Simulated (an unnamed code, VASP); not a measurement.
Os in VASP and in the unnamed code

```
Os
1.0
     2.76615    0.00000    0.00000
    -1.38308    2.39556    0.00000
     0.00000    0.00000    4.36128
Os
2
Direct
  0.33333 0.66667 0.25000
  0.66667 0.33333 0.75000
```

Alike in both runs: task single point; functional PBEsol; k mesh 22 × 22 × 12; occupations fermi-dirac, width 0.1 eV; no spin polarisation.

|  | VASP | unnamed code |
| --- | --- | --- |
| version | VASP 6.6.1 | unnamed code |
| potentials or method | VASP PAW PBE potentials, release 64 (Os) | plane waves (420 eV) with PAW, scalar-relativistic |
| plane-wave cutoff (eV) | 520 | 420 |
| valence electrons in the cell | 16 | 32 |

|  | VASP | unnamed code | unnamed code less VASP |
| --- | --- | --- | --- |
| pressure (GPa) | -15.3 | -15.4 | -0.05 |
| traceless stress, the component that is largest in VASP (GPa) | -0.22 | -0.18 | +0.048 |

VASP's potentials were made for PBE, not for PBEsol, and the unnamed code warns of the same on its side. VASP's potentials hold 16 valence electrons a cell and the unnamed code's 32, so a difference there can come from the potentials and not from the codes.

Neither program's run includes spin-orbit coupling.
